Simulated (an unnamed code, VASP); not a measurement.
Given: the input of a run of the unnamed code on TiSi2.

The input input.yaml:

```yaml
crystal:
  lattice:
    - [0.0, 4.1175163063, 4.2628978354]
    - [2.3895119538, 0.0, 4.2628978354]
    - [2.3895119538, 4.1175163063, 0.0]
  atoms:
    - { symbol: Ti, position: [0.75, 0.75, 0.75] }
    - { symbol: Ti, position: [0.5, 0.5, 0.5] }
    - { symbol: Si, position: [0.41256561, 0.08743439, 0.41256561] }
    - { symbol: Si, position: [0.08743439, 0.41256561, 0.08743439] }
    - { symbol: Si, position: [0.16256561, 0.83743439, 0.16256561] }
    - { symbol: Si, position: [0.83743439, 0.16256561, 0.83743439] }
hamiltonian:
  xc: revpbe
  pseudopotentials: { kind: paw }
  dispersion: d4
kpoints:
  mp_grid: { grid: [7, 7, 7] }
scf:
  occupations: { method: fermi_dirac, width: 0.05 }
output:
  forces: true
  stress: true
  eigenvalues: true
relax:
  f_tol: 0.01
  max_steps: 40
  cell: { stress_tol: 0.05 }
```

Potentials or basis: unnamed-code PAW.

Run with:

```bash
$ dft run input.yaml --threads 1 --pin off --max-ram 3584MiB --backend cpu --events-out ev --progress --plain --runs-dir out
```

Problem. Set up the same calculation for VASP 6.6.1. Potentials there: VASP PAW PBE potentials, release 64 (Ti_sv, Si).

Solution. As run (the cutoff follows the program's own potentials):

INCAR

```
PREC = Accurate
ENCUT = 600
EDIFF = 1E-6
ISMEAR = -1
SIGMA = 0.05
LREAL = F
LASPH = T
NELM = 100
ALGO = Normal
ISIF = 3
LWAVE = F
LCHARG = F
GGA = RE
IVDW = 13
IBRION = 2
NSW = 60
EDIFFG = -0.01
```

File KPOINTS:

```
regular mesh
0
Gamma
  7 7 7
```

The input POSCAR:

```
TiSi2
1.0
    0.0000000000      4.1175163063      4.2628978354
    2.3895119538      0.0000000000      4.2628978354
    2.3895119538      4.1175163063      0.0000000000
Ti Si
2 4
Direct
    0.7500000000      0.7500000000      0.7500000000
    0.5000000000      0.5000000000      0.5000000000
    0.4125656100      0.0874343900      0.4125656100
    0.0874343900      0.4125656100      0.0874343900
    0.1625656100      0.8374343900      0.1625656100
    0.8374343900      0.1625656100      0.8374343900
```

Potentials or basis: VASP PAW PBE potentials, release 64 (Ti_sv, Si).

Launch:

```console
$ cat potpaw_PBE.64/Ti_sv/POTCAR potpaw_PBE.64/Si/POTCAR > POTCAR
$ mpirun -np 1 vasp_std > vasp.out
```

Both were run:

|  | VASP | unnamed code | unnamed code less VASP |
| --- | --- | --- | --- |
| gap on the k mesh at the Fermi level, each at its own relaxed structure (eV) | none | none | - |
| relaxed volume (Å³/atom) | 13.56 | 13.59 | +0.024 |
| relaxed length of the cell vector where the two differ most in proportion (Å) | 4.694 | 4.697 | +0.0030 |

VASP's potentials were made for PBE, not for revPBE. A gap of «none» marks a metal or a gap that the smearing closes.

Noted on the unnamed code's run: the plane-wave basis is chosen anew once the cell has moved, so the energies of steps on either side of that aren't comparable.

Time and hardware:

- unnamed code: 39 s of wall time on 1 thread of an Intel Xeon at 2.3 GHz, started by `dft run input.yaml --threads 1 --pin off --max-ram 3584MiB --backend cpu --events-out ev --progress --plain --runs-dir out`.

Each run was timed once on a shared host, so it is rough. The unnamed code's time covers its whole relaxation, of 6 steps. The unnamed code was a development build.
